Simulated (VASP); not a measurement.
# Li (P1) in VASP: notebook, part 2 of 2

VASP 6.6.1. Earlier steps stand in the parts before.

### Step 3. Single point, PBE+D3(BJ)

The input, INCAR:

```
SYSTEM = Li
PREC = Accurate ; ENCUT = 520
EDIFF = 1E-7 ; ISMEAR = -1
SIGMA = 0.16 ; LREAL = Auto
LASPH = .True. ; NELM = 60
ALGO = Normal ; ISIF = 2
LWAVE = .False. ; LCHARG = .False.
GGA = PE ; IVDW = 12
NBANDS = 38
```

The input, KPOINTS:

```
regular mesh
0
Gamma
  2 2 2
  0 0 0
```

The input, POSCAR:

```
Li
1.0
    7.0944470000      0.0000000000      0.0000000000
    0.0000000000      7.0944470000      0.0000000000
    0.0000000000      0.0000000000      7.0944470000
Li
16
Direct
   -0.0771730341     -0.4062614042     -0.1436475598
    0.3380108414      0.0129537933      0.0871103837
    0.2568487720      0.3428737997     -0.2348738387
    0.0552967694      0.0236663971      0.4278839492
    0.0046092387      0.1111714556     -0.1072669935
    0.4988690450      0.6332558408      0.1349506170
    0.7520529789      0.0399749269      0.2059357128
    0.6045714345      0.3162332455     -0.0760031050
   -0.0019169923      0.7817381679      0.1478762192
    0.1429004967      0.3963663412      0.2011009456
    0.4657868330      0.0803163376      0.5906309540
    0.5280326994      0.3490194514      0.3729113770
    0.6589519944      0.9219746092     -0.1684556950
    0.9135313859      0.3400265024      0.5249598735
    0.2996569007      0.6416426819      0.5457225912
    0.7395784337      0.7243411643      0.4552856622
```

Potentials or basis: VASP PAW PBE potentials, release 64 (Li_sv).

Launch:

```sh
$ cat potpaw_PBE.64/Li_sv/POTCAR > POTCAR
$ mpirun -np 1 vasp_std > vasp.out
```

OUTCAR:

```text
SYSTEM = Li
   PREC = Accurate
   ENCUT = 520
   EDIFF = 1E-7
   ISMEAR = -1
   LREAL = Auto
   LASPH = .True.
   NELM = 60
   ISIF = 2
   GGA = PE
   IVDW = 12
 IVDW          = 12

 ion  position               nearest neighbor table
   1  0.923  0.594  0.856-   9 2.52
   2  0.338  0.013  0.087-
   3  0.257  0.343  0.765-   5 2.59
   4  0.055  0.024  0.428-  14 2.55
   5  0.005  0.111  0.893-   3 2.59
   6  0.499  0.633  0.135-
   7  0.752  0.040  0.206-   9 2.56
   8  0.605  0.316  0.924-
   9  0.998  0.782  0.148-   1 2.52   7 2.56
  10  0.143  0.396  0.201-
  11  0.466  0.080  0.591-  13 2.46  12 2.49
  12  0.528  0.349  0.373-  11 2.49
  13  0.659  0.922  0.832-  11 2.46
  14  0.914  0.340  0.525-   4 2.55
  15  0.300  0.642  0.546-
  16  0.740  0.724  0.455-

  LATTYP: Found a simple cubic cell.
 ALAT       =     7.0944470000

  Lattice vectors:

 A1 = (   7.0944470000,   0.0000000000,   0.0000000000)
 A2 = (   0.0000000000,   7.0944470000,   0.0000000000)
 A3 = (   0.0000000000,   0.0000000000,   7.0944470000)

[... 188 lines left out ...]
 cond. band min:       0.2030585111   @ k =   0.5000   0.0000   0.5000
 fundamental gap:      0.0703703068
 Fermi energy:         0.1845091182

 k-point     1 :       0.0000    0.0000    0.0000
  band No.  band energies     occupation
      1     -46.7350      2.00000
      2     -46.6992      2.00000
      3     -46.6394      2.00000
      4     -46.5768      2.00000
      5     -46.4792      2.00000
      6     -46.4748      2.00000
[... 301 lines left out ...]
     35       3.1758      0.00000
     36       3.3865      0.00000
 [bands above 36 left out]

------------------------ aborting loop because EDIFF is reached ----------------------------------------

 Edisp (eV)   -2.45123

 E8    (eV) :    -1.0231

  FORCE on cell =-STRESS in cart. coord.  units (eV):
  Direction    XX          YY          ZZ          XY          YZ          ZX
  --------------------------------------------------------------------------------------
  -------------------------------------------------------------------------------------
  Total      -3.99293    -0.36589    -3.28273    -1.50632    -0.33086     0.64867
  in kB     -17.91624    -1.64175   -14.72958    -6.75882    -1.48455     2.91059
  external pressure =      -11.43 kB  Pullay stress =        0.00 kB

 VOLUME and BASIS-vectors are now :
 -----------------------------------------------------------------------------
  energy-cutoff  :      520.00
  volume of cell :      357.07
      direct lattice vectors                 reciprocal lattice vectors
     7.094447000  0.000000000  0.000000000     0.140955313  0.000000000  0.000000000
     0.000000000  7.094447000  0.000000000     0.000000000  0.140955313  0.000000000
     0.000000000  0.000000000  7.094447000     0.000000000  0.000000000  0.140955313

 POSITION                                       TOTAL-FORCE (eV/Angst)
 -----------------------------------------------------------------------------------
      6.54695      4.21225      6.07535        -0.064130     -0.114307     -0.289660
      2.39800      0.09190      0.61800         0.078990      0.134059      0.142899
      1.82220      2.43250      5.42815         0.061789      0.145058      0.142318
      0.39230      0.16790      3.03560         0.459149     -0.164293      0.425451
      0.03270      0.78870      6.33345        -0.178688     -0.120190     -0.099494
      3.53920      4.49260      0.95740        -0.039084      0.391042     -0.281351
[... 8 lines left out ...]
      2.12590      4.55210      3.87160        -0.122334      0.392124     -0.067490
      5.24690      5.13880      3.23000        -0.024507     -0.052124      0.178521
 -----------------------------------------------------------------------------------
    total drift:                               -0.000615     -0.004470     -0.009685

  FREE ENERGIE OF THE ION-ELECTRON SYSTEM (eV)
  ---------------------------------------------------
  free  energy   TOTEN  =       -30.7757898297 eV

  energy  without entropy=      -30.0609193405  energy(sigma->0) =      -30.41835459
```

OSZICAR:

```text
N       E                     dE             d eps       ncg     rms          rms(c)
DAV:   1     0.278580271134E+03    0.27858E+03   -0.21389E+04   624   0.124E+03
DAV:   2     0.465090667934E+02   -0.23207E+03   -0.21598E+03   616   0.337E+02
DAV:   3    -0.106857346961E+02   -0.57195E+02   -0.55379E+02  1120   0.830E+01
DAV:   4    -0.253412416236E+02   -0.14656E+02   -0.14351E+02  1026   0.671E+01
DAV:   5    -0.287490734135E+02   -0.34078E+01   -0.34052E+01  1088   0.206E+01    0.221E+00
DAV:   6    -0.283752051525E+02    0.37387E+00   -0.13954E+00   872   0.630E+00    0.982E-01
DAV:   7    -0.283275048239E+02    0.47700E-01   -0.29598E-01   968   0.224E+00    0.362E-01
DAV:   8    -0.283246466218E+02    0.28582E-02   -0.47864E-02   920   0.943E-01    0.166E-01
DAV:   9    -0.283245964606E+02    0.50161E-04   -0.62595E-03   960   0.326E-01    0.815E-02
DAV:  10    -0.283245666882E+02    0.29772E-04   -0.96429E-04   944   0.121E-01    0.323E-02
DAV:  11    -0.283245649779E+02    0.17103E-05   -0.12286E-04   992   0.568E-02    0.121E-02
DAV:  12    -0.283245644219E+02    0.55596E-06   -0.27085E-05   928   0.244E-02    0.450E-03
DAV:  13    -0.283245636360E+02    0.78592E-06   -0.36738E-06  1008   0.974E-03    0.160E-03
DAV:  14    -0.283245637799E+02   -0.14389E-06   -0.72362E-07   728   0.492E-03    0.867E-04
DAV:  15    -0.283245637595E+02    0.20305E-07   -0.47788E-08   448   0.268E-03
   1 F= -.30775790E+02 E0= -.30418355E+02  d E =-.714870E+00
```

stdout:

```text
POSCAR found type information on POSCAR Li
 POSCAR found :  1 types and      16 ions
 scaLAPACK will be used
 LDA part: xc-table for (Slater+PW92), standard interpolation
 POSCAR, INCAR and KPOINTS ok, starting setup
 FFT: planning ... GRIDC
 FFT: planning ... GRID_SOFT
 FFT: planning ... GRID
 WAVECAR not read
 entering main loop
```

It took 3.6 min on 1 thread of Intel Xeon Platinum 8488C (Sapphire Rapids), shared host; peak memory 0.37 GiB.

What came out:

| Item | Value |
| --- | --- |
| Free energy | -30.7758 eV |
| Largest force | 0.647 eV/Å |
| Band gap on the k mesh | zero (bands 24 and 25 overlap by 0.82 eV) |
| Dispersion energy per atom | -0.153 eV |

Forces on the atoms (eV/Å):
```
Li  -0.064 -0.114 -0.290
Li   0.079  0.134  0.143
Li   0.062  0.145  0.142
Li   0.459 -0.164  0.425
Li  -0.179 -0.120 -0.099
Li  -0.039  0.391 -0.281
Li  -0.404  0.377  0.021
Li   0.294  0.074 -0.058
Li   0.265 -0.337  0.089
Li  -0.034 -0.180 -0.068
Li  -0.234 -0.306 -0.321
Li   0.063 -0.035 -0.079
Li   0.192 -0.393  0.122
Li  -0.313  0.189  0.143
Li  -0.122  0.392 -0.067
Li  -0.025 -0.052  0.179
```

Caveat: the k points lie up to 0.44 Å⁻¹ apart, too coarse for converged energies and pressures of a metal; the cutoff is under 1.25 times the usual one of these potentials, so pressure, stress and relaxed cells hold a basis-set (Pulay) error; the atoms stand as in a frame of molecular dynamics.

### Step 4. Single point, PBE+D3(BJ)

The input, INCAR:

```
SYSTEM = Li
ALGO = Normal ; EDIFF = 1E-6
ENCUT = 520 ; GGA = PE
ISIF = 2 ; ISMEAR = -1
IVDW = 12 ; LASPH = .TRUE.
LCHARG = .TRUE. ; LELF = .TRUE.
LREAL = Auto ; LVHAR = .TRUE.
LWAVE = .FALSE. ; NBANDS = 38
NELM = 100 ; PREC = Accurate
SIGMA = 0.16
```

The input, KPOINTS:

```
k-points
0
G
  2 2 2
  0 0 0
```

The input, POSCAR:

```
Li
1.0
    7.0944470000      0.0000000000      0.0000000000
    0.0000000000      7.0944470000      0.0000000000
    0.0000000000      0.0000000000      7.0944470000
Li
16
Direct
   -0.0275990504     -0.4098980513     -0.2445574687
    0.3537414544      0.0121080614      0.1711479415
    0.3115676247      0.3718683077     -0.1814940615
    0.0630211206      0.0466703043      0.4423600599
    0.0507016262      0.0223273216     -0.1116647992
    0.5366873556      0.6173419859      0.1544306413
    0.7260890102      0.0459655277      0.2684775854
    0.7247640302      0.3025182935     -0.0895489106
   -0.0076256825      0.7523630806      0.1821847425
    0.0725637953      0.3210962038      0.1531056614
    0.4603036713      0.0599623903      0.6355675079
    0.3730523323      0.3288910327      0.3746169363
    0.6611368018      0.8903583324     -0.1009662910
    0.8137209285      0.3831870194      0.4400483928
    0.2350006984      0.6864100895      0.4899042871
    0.7198024032      0.7682346489      0.5110757752
```

Launch:

```sh
$ cat potpaw_PBE.64/Li_sv/POTCAR > POTCAR
$ mpirun -np 1 vasp_std > vasp.out
```

It took 3.9 min on 1 thread of Intel Xeon Platinum 8488C (Sapphire Rapids), shared host; peak memory 0.37 GiB.

Results (log left out):

| Quantity | Value |
| --- | --- |
| Free energy | -31.1828 eV |
| Largest force | 0.544 eV/Å |
| Band gap on the k mesh | zero (bands 24 and 25 overlap by 0.90 eV) |
| Dispersion energy per atom | -0.153 eV |

Forces in eV/Å, atoms in the order of the input:
```
Li  -0.013  0.078  0.288
Li   0.039 -0.217 -0.226
Li   0.075  0.146  0.100
Li   0.002  0.102  0.534
Li   0.060 -0.027 -0.318
Li   0.005 -0.060 -0.021
Li  -0.129  0.207 -0.306
Li  -0.093 -0.009  0.064
Li  -0.089 -0.340 -0.165
Li  -0.166  0.257 -0.176
Li  -0.091 -0.105 -0.206
Li   0.224  0.151  0.156
Li   0.128 -0.209  0.070
Li  -0.086  0.037  0.192
Li   0.277  0.101 -0.007
Li  -0.143 -0.111  0.021
```

Levels at points of the mesh, in eV from the Fermi level:
```csv
k point,band 20,band 21,band 22,band 23,band 24,band 25,band 26,band 27
"(0.00, 0.00, 0.00)",-1.02,-0.99,-0.90,-0.80,0.58,0.62,0.82,0.90
"(0.50, 0.00, 0.00)",-0.56,-0.48,-0.44,-0.38,-0.34,-0.31,-0.22,0.97
"(0.00, 0.50, 0.00)",-0.64,-0.53,-0.47,-0.37,-0.30,-0.23,-0.21,1.06
"(0.00, 0.00, 0.50)",-0.63,-0.61,-0.54,-0.41,-0.34,-0.17,-0.11,1.19
"(0.50, 0.50, 0.00)",-1.95,-0.31,-0.18,0.03,0.12,0.16,0.22,0.45
"(0.00, 0.50, 0.50)",-1.93,-0.31,-0.23,-0.03,0.00,0.10,0.29,0.65
"(0.50, 0.00, 0.50)",-1.96,-0.22,-0.13,-0.12,0.02,0.23,0.26,0.48
"(0.50, 0.50, 0.50)",-1.56,-1.52,-1.50,-1.42,-1.21,1.63,1.88,1.92
```

Caveat: the k points lie up to 0.44 Å⁻¹ apart, too coarse for converged energies and pressures of a metal; the cutoff is under 1.25 times the usual one of these potentials, so pressure, stress and relaxed cells hold a basis-set (Pulay) error; the atoms stand as in a frame of molecular dynamics.

### Step 5. The runs side by side

```csv
cell,gap on the mesh (eV),largest force (eV/Å)
"as given, atomic positions A",none,0.94
"as given, atomic positions B",none,0.65
"as given, atomic positions C",none,0.54
```

Alike in all rows: task single point; level PBE+D3(BJ); potentials or basis VASP PAW PBE potentials, release 64 (Li_sv); no spin polarisation; k mesh 2 × 2 × 2; cutoff (eV) 520; smearing fermi-dirac 0.16 eV.

Caveats: all runs use coarse meshes; the cutoff is under 1.25 times the usual one of these potentials, so pressure, stress and relaxed cells hold a basis-set (Pulay) error; the atoms stand as in a frame of molecular dynamics.

Absolute energies hang on the potentials; compare differences alone.

The gap in the log of VASP goes by the Fermi energy; the results here count the filled bands.